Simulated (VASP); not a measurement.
# CaF2 (Fm-3m) in VASP: notebook

The runs below take CaF2 through single point, with PBEsol.

Everything below comes from runs of VASP 6.6.1. Logs are shortened: lines on timing, memory, paths and dates and some standing lists are left out, and cuts for length are marked.

**1. The cell of the first run**

Symmetry: Fm-3m, No. 225, cubic system. Conventional cell: a = 5.389 Å, b = 5.389 Å, c = 5.389 Å, α = 90.00°, β = 90.00°, γ = 90.00°. Ca (site symmetry m-3m) has 8 F at 2.33 Å within 3.1 Å. F (site symmetry -43m) has 4 Ca at 2.33 Å and 6 F at 2.69 Å within 3.1 Å.

**2. Single point, PBEsol (volume scaled by 0.96)**

File INCAR:

```
PREC     = Accurate       # precision mode
ENCUT    = 600            # plane-wave cutoff, eV
EDIFF    = 1E-6           # SCF threshold, eV
ISMEAR   = -1             # smearing method
SIGMA    = 0.02           # smearing width, eV
LREAL    = False          # projectors in reciprocal space
LASPH    = True           # aspherical terms in the spheres
NELM     = 120            # most SCF steps
ALGO     = Normal         # electronic algorithm
ISIF     = 2              # what is computed and relaxed
LWAVE    = False          # write WAVECAR
LCHARG   = False          # write CHGCAR
GGA      = PS             # functional
NBANDS   = 19             # bands
GGA_COMPAT= False
```

File KPOINTS:

```
regular mesh
0
Gamma
  8 8 8
```

File POSCAR:

```
CaF2
1.0
    0.0000000000      2.6943366912      2.6943366912
    2.6943366912      0.0000000000      2.6943366912
    2.6943366912      2.6943366912      0.0000000000
Ca F
1 2
Direct
    0.0000000000      0.0000000000      0.0000000000
    0.2500000000      0.2500000000      0.2500000000
    0.7500000000      0.7500000000      0.7500000000
```

Potentials or basis: VASP PAW PBE potentials, release 64 (Ca_sv, F).

Launch:

```console
$ cat potpaw_PBE.64/Ca_sv/POTCAR potpaw_PBE.64/F/POTCAR > POTCAR
$ mpirun -np 1 vasp_std > vasp.out
```

OUTCAR:

```text
PREC = Accurate
   ENCUT = 600
   EDIFF = 1E-6
   ISMEAR = -1
   LREAL = False
   LASPH = True
   NELM = 120
   ISIF = 2
   GGA = PS

 ion  position               nearest neighbor table
   1  0.000  0.000  0.000-   3 2.33   3 2.33   3 2.33   2 2.33   3 2.33   2 2.33   2 2.33   2 2.33

   2  0.250  0.250  0.250-   1 2.33   1 2.33   1 2.33   1 2.33
   3  0.750  0.750  0.750-   1 2.33   1 2.33   1 2.33   1 2.33

  LATTYP: Found a face centered cubic cell.
 ALAT       =     5.3886733824

  Lattice vectors:

 A1 = (   0.0000000000,   2.6943366912,   2.6943366912)
 A2 = (   2.6943366912,   0.0000000000,   2.6943366912)
 A3 = (   2.6943366912,   2.6943366912,   0.0000000000)

Analysis of symmetry for initial positions (statically):
=====================================================================
 Subroutine PRICEL returns:
 Original cell was already a primitive cell.

 Routine SETGRP: Setting up the symmetry group for a
 face centered cubic supercell.

 Subroutine GETGRP returns: Found 48 space group operations
 (whereof 48 operations were pure point group operations)
 out of a pool of 48 trial point group operations.

The static configuration has the point symmetry O_h .

Analysis of symmetry for dynamics (positions and initial velocities):
=====================================================================
 Subroutine PRICEL returns:
 Original cell was already a primitive cell.

 Routine SETGRP: Setting up the symmetry group for a
 face centered cubic supercell.

 Subroutine GETGRP returns: Found 48 space group operations
 (whereof 48 operations were pure point group operations)
 out of a pool of 48 trial point group operations.

The dynamic configuration has the point symmetry O_h .

 Subroutine INISYM returns: Found 48 space group operations
 (whereof 48 operations are pure point group operations),
 and found     1 'primitive' translations

----------------------------------------------------------------------------------------

                                     Primitive cell

  volume of cell :      39.1188

  direct lattice vectors                    reciprocal lattice vectors
     0.000000000  2.694336691  2.694336691    -0.185574432  0.185574432  0.185574432
     2.694336691  0.000000000  2.694336691     0.185574432 -0.185574432  0.185574432
     2.694336691  2.694336691  0.000000000     0.185574432  0.185574432 -0.185574432

  length of vectors
     3.810367490  3.810367490  3.810367490     0.321424344  0.321424344  0.321424344

  position of ions in fractional coordinates (direct lattice)
     0.000000000  0.000000000  0.000000000
     0.250000000  0.250000000  0.250000000
     0.750000000  0.750000000  0.750000000

  ion indices of the primitive-cell ions
   primitive index   ion index
                 1           1
                 2           2
                 3           3

----------------------------------------------------------------------------------------

 KPOINTS: regular mesh

Automatic generation of k-mesh.
 Grid dimensions read from file:
 generate k-points for:    8    8    8

 Generating k-lattice:

  Cartesian coordinates                     Fractional coordinates (reciprocal lattice)
    -0.023196804  0.023196804  0.023196804     0.125000000  0.000000000  0.000000000
     0.023196804 -0.023196804  0.023196804     0.000000000  0.125000000  0.000000000
     0.023196804  0.023196804 -0.023196804     0.000000000  0.000000000  0.125000000

  Length of vectors
     0.040178043  0.040178043  0.040178043

  Shift w.r.t. Gamma in fractional coordinates (k-lattice)
     0.000000000  0.000000000  0.000000000

 Subroutine IBZKPT returns following result:
 ===========================================

 Found     29 irreducible k-points:

 Following reciprocal coordinates:
            Coordinates               Weight
  0.000000  0.000000  0.000000      1.000000
  0.125000  0.000000  0.000000      8.000000
  0.250000  0.000000  0.000000      8.000000
  0.375000  0.000000  0.000000      8.000000
  0.500000  0.000000  0.000000      4.000000
  0.125000  0.125000  0.000000      6.000000
[... 16 lines left out ...]
  0.500000  0.250000  0.125000     48.000000
 -0.375000  0.250000  0.125000     24.000000
 [... further k-points ...]
   k-points           NKPTS =     29   k-points in BZ     NKDIM =     29   number of bands    NBANDS=     19
   number of dos      NEDOS =    301   number of ions     NIONS =      3
   total plane-waves  NPLWV =  27000
   dimension x,y,z NGX =    30 NGY =   30 NGZ =   30
   dimension x,y,z NGXF=    60 NGYF=   60 NGZF=   60
   ions per type =               1   2
   NGX,Y,Z   is equivalent  to a cutoff of  13.09, 13.09, 13.09 a.u.
   NGXF,Y,Z  is equivalent  to a cutoff of  26.18, 26.18, 26.18 a.u.
 SYSTEM =  unknown system
   PREC   = accura    normal or accurate (medium, high low for compatibility)
   ISTART =      0    job   : 0-new  1-cont  2-samecut
   ICHARG =      2    charge: 1-file 2-atom 10-const
   ISPIN  =      1    spin polarized calculation?
   LNONCOLLINEAR =      F non collinear calculations
   LSORBIT =      F    spin-orbit coupling
   LASPH  =      T    aspherical Exc in radial PAW
   ENCUT  =  600.0 eV  44.10 Ry    6.64 a.u.   7.61  7.61  7.61*2*pi/ulx,y,z
   NELM   =    120;   NELMIN=  2; NELMDL= -5     # of ELM steps
   EDIFF  = 0.1E-05   stopping-criterion for ELM
   LREAL  =      F    real-space projection
   EDIFFG = 0.1E-04   stopping-criterion for IOM
   NSW    =      0    number of steps for IOM
   IBRION =     -1    ionic relax: 0-MD 1-quasi-New 2-CG
   NFREE  =      0    steps in history (QN), initial steepest desc. (CG)
   ISIF   =      2    stress and relaxation
   ISYM   =      2    0-nonsym 1-usesym 2-fastsym
   POTIM  = 0.5000    time-step for ionic-motion
   TEBEG  =    0.0;   TEEND  =   0.0 temperature during run
   PSTRESS=    0.0 pullay stress
   NELECT =      24.0000    total number of electrons
   NUPDOWN=      -1.0000    fix difference up-down
   EMIN   =  10.00;   EMAX   =-10.00  energy-range for DOS
   EFERMI =   0.00;   METHOD = LEGACY
   ISMEAR =    -1;   SIGMA  =   0.02  broadening in eV -4-tet -1-fermi 0-gaus
   EFERMI_NEDOS =   21; number of points for ismear=-14 and -15
   IALGO  =     38    algorithm
   IMIX   =      4    mixing-type and parameters
     AMIX     =   0.40;   BMIX     =  1.00
     AMIX_MAG =   1.60;   BMIX_MAG =  1.00
  volume/ion in A,a.u.               =      13.04        88.00
  Fermi-wavevector in a.u.,A,eV,Ry     =   1.391073  2.628748 26.328433  1.935085
  Thomas-Fermi vector in A             =   2.514947
   LORBIT       =      0    0 simple, 1 ext, 2 COOP (PROOUT), +10 PAW based schemes
   GGA     = PS    functional components
   LHFCALC =     F    Hartree Fock is set to
   AEXX    =    0.0000 exact exchange contribution
   IVDW    =     0    specifies the selected vdW correction
   LEPSILON=     F    determine dielectric tensor
   LRPA    =     F    only Hartree local field effects (RPA)
 non-spin polarized calculation
  energy-cutoff  :      600.00
  volume of cell :       39.12
 maximum number of plane-waves:      1323
   NGX = 15   NGY = 15   NGZ = 15

 number of electron      23.9999983 magnetization

 Free energy of the ion-electron system (eV)
  ---------------------------------------------------
  ext. energy  EPLUGINS =         0.00000000
  ---------------------------------------------------
  free energy    TOTEN  =       -17.89803649 eV

  energy without entropy =      -17.89803649  energy(sigma->0) =      -17.89803649

 E-fermi :  -0.4560     XC(G=0): -10.1088

 val. band max:       -0.8656487693   @ k =   0.5000   0.5000   0.0000
 cond. band min:       6.4634194905   @ k =   0.0000   0.0000   0.0000
 fundamental gap:      7.3290682598
 Fermi energy:        -0.4560125330

 k-point     1 :       0.0000    0.0000    0.0000
  band No.  band energies     occupation
      1     -36.4843      2.00000
      2     -20.7900      2.00000
      3     -19.9362      2.00000
      4     -17.5086      2.00000
      5     -17.5086      2.00000
      6     -17.5086      2.00000
[... 11 lines left out ...]
     18      10.6821      0.00000
     19      16.2224      0.00000

 k-point     2 :       0.1250    0.0000    0.0000
  band No.  band energies     occupation
      1     -36.4779      2.00000
      2     -20.8349      2.00000
      3     -19.9810      2.00000
      4     -17.5163      2.00000
      5     -17.5163      2.00000
      6     -17.4335      2.00000
[... 11 lines left out ...]
     18      10.6364      0.00000
     19      15.5100      0.00000

 k-point     3 :       0.2500    0.0000    0.0000
  band No.  band energies     occupation
      1     -36.4624      2.00000
      2     -20.9110      2.00000
      3     -20.1251      2.00000
      4     -17.5347      2.00000
      5     -17.5347      2.00000
      6     -17.2430      2.00000
[... 11 lines left out ...]
     18      10.5268      0.00000
     19      14.2467      0.00000

 k-point     4 :       0.3750    0.0000    0.0000
  band No.  band energies     occupation
      1     -36.4468      2.00000
      2     -20.9412      2.00000
      3     -20.3162      2.00000
      4     -17.5530      2.00000
      5     -17.5530      2.00000
      6     -17.0446      2.00000
[... 11 lines left out ...]
     18      10.4183      0.00000
     19      13.3659      0.00000

 k-point     5 :       0.5000    0.0000    0.0000
  band No.  band energies     occupation
      1     -36.4404      2.00000
      2     -20.9348      2.00000
      3     -20.4137      2.00000
      4     -17.5605      2.00000
      5     -17.5605      2.00000
      6     -16.9610      2.00000
[... 11 lines left out ...]
     18      10.3739      0.00000
     19      13.1859      0.00000
[... 334 lines left out ...]
      2     -21.1618      2.00000
      3     -20.2799      2.00000
      4     -17.6385      2.00000
      5     -17.6385      2.00000
      6     -16.7602      2.00000
[... 11 lines left out ...]
     18      12.6724      0.00000
     19      14.2345      0.00000

 k-point    22 :       0.3750    0.2500    0.1250
  band No.  band energies     occupation
      1     -36.4508      2.00000
      2     -20.9641      2.00000
      3     -20.2280      2.00000
      4     -17.5620      2.00000
      5     -17.4916      2.00000
      6     -17.1484      2.00000
[... 11 lines left out ...]
     18      10.6330      0.00000
     19      14.7843      0.00000

 k-point    23 :       0.5000    0.2500    0.1250
  band No.  band energies     occupation
      1     -36.4383      2.00000
      2     -20.9316      2.00000
      3     -20.4537      2.00000
      4     -17.5827      2.00000
      5     -17.3906      2.00000
      6     -17.0795      2.00000
[... 11 lines left out ...]
     18      11.2530      0.00000
     19      14.1533      0.00000

 k-point    24 :      -0.3750    0.2500    0.1250
  band No.  band energies     occupation
      1     -36.4331      2.00000
      2     -20.8597      2.00000
      3     -20.6079      2.00000
      4     -17.5919      2.00000
      5     -17.3384      2.00000
      6     -17.0569      2.00000
[... 11 lines left out ...]
     18      11.8149      0.00000
     19      13.6740      0.00000

 [... further k-points ...]
[... 5 lines left out ...]
  --------------------------------------------------------------------------------------
  -------------------------------------------------------------------------------------
  Total        0.4702704      0.4702704      0.4702704      0.0000000      0.0000000     -0.0000000
  in kB       19.2607261     19.2607261     19.2607261      0.0000000      0.0000000     -0.0000000
  external PRESSURE =      19.2607261 kB  Pullay stress =       0.0000000 kB

 VOLUME and BASIS-vectors are now :
 -----------------------------------------------------------------------------
  energy-cutoff  :      600.00
  volume of cell :       39.12
      direct lattice vectors                 reciprocal lattice vectors
     0.000000000  2.694336691  2.694336691    -0.185574432  0.185574432  0.185574432
     2.694336691  0.000000000  2.694336691     0.185574432 -0.185574432  0.185574432
     2.694336691  2.694336691  0.000000000     0.185574432  0.185574432 -0.185574432

 POSITION                                       TOTAL-FORCE (eV/Angst)
 -----------------------------------------------------------------------------------
      0.00000      0.00000      0.00000         0.000000      0.000000     -0.000000
      1.34717      1.34717      1.34717        -0.000000      0.000000      0.000000
      4.04151      4.04151      4.04151         0.000000     -0.000000     -0.000000
 -----------------------------------------------------------------------------------
    total drift:                                0.000000     -0.000000      0.000000

  FREE ENERGIE OF THE ION-ELECTRON SYSTEM (eV)
  ---------------------------------------------------
  free  energy   TOTEN  =       -17.8980364874 eV

  energy  without entropy=      -17.8980364874  energy(sigma->0) =      -17.89803649
```

Run time: 11 s. Hardware: 1 thread of Intel Xeon 6975P-C (Granite Rapids), shared host; peak memory 0.18 GiB.

Results:

```yaml
Free_energy: -17.8980 eV
Pressure: 1.9 GPa
Band_gap_on_the_k_mesh: 7.33 eV, indirect (least direct gap 7.59 eV)
```

Levels at points of the mesh, in eV from the valence-band top:
```tsv
k point	band 9	band 10	band 11	band 12	band 13	band 14	band 15	band 16
(0.00, 0.00, 0.00)	-2.28	-0.26	-0.26	-0.26	7.33	9.27	9.27	11.55
(0.50, 0.00, 0.00)	-1.36	-1.31	-0.87	-0.87	9.52	9.52	9.97	10.73
(0.50, 0.50, 0.00)	-1.72	-0.40	-0.40	0.00	8.13	9.71	10.29	11.13
```

Caveat: the PAW data sets were made with another functional, which shifts forces and pressure a little.

(Continued in part 2 of 2.)
